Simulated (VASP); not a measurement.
Set up this calculation in VASP 6.6.1, as the native input.

| Property | Result |
| --- | --- |
| Task | single point |
| Functional | PBE |
| Potentials or basis | VASP PAW PBE potentials, release 64 (Te, Nb_sv) |
| Cutoff | 520 eV |
| k mesh | 7 × 7 × 6 |
| Occupations | gaussian, width 0.05 eV |
| Spin | no spin polarisation |
| Dipole correction | no |
| Further INCAR settings | ALGO = Normal; EDIFF = 1e-07; NBANDS = 16 |

The structure of NbTe lies in POSCAR:

```
NbTe
1.0
    3.7029743866      0.0000000000      0.0000000000
   -1.8514871933      3.2068698884      0.0000000000
    0.0000000000      0.0000000000      3.6942110000
Te Nb
1 1
Direct
    0.6666666667      0.3333333333      0.0000000000
    0.0000000000      0.0000000000      0.5000000000
```

These files were run (other wordings do the same):

INCAR

```
SYSTEM = NbTe
ALGO = Normal ; EDIFF = 1E-7
ENCUT = 520 ; GGA = PE
ISIF = 2 ; ISMEAR = 0
LASPH = .TRUE. ; LCHARG = .FALSE.
LREAL = .FALSE. ; LWAVE = .FALSE.
NBANDS = 16 ; NELM = 80
PREC = Accurate ; SIGMA = 0.05
```

KPOINTS

```
k-points
0
G
  7 7 6
  0 0 0
```

Potentials or basis: VASP PAW PBE potentials, release 64 (Te, Nb_sv).

Command:

```console
$ cat potpaw_PBE.64/Te/POTCAR potpaw_PBE.64/Nb_sv/POTCAR > POTCAR
$ mpirun -np 1 vasp_std > vasp.out
```

Results of the run:

| Quantity | Value |
| --- | --- |
| Pressure | -0.8 GPa |
| Band gap on the k mesh | zero (an odd number of electrons rules out a gap without spin polarisation) |

Caveat: spin-orbit coupling is left out, which moves the levels of the heavy elements; an odd number of electrons without spin polarisation forces a metal; a magnetic or distorted state may lie lower.

It took 24 s on 1 thread of Intel(R) Xeon(R) Platinum 8259CL CPU @ 2.50GHz (Skylake/Cascade Lake) (shared host), peak memory 0.17 GiB.
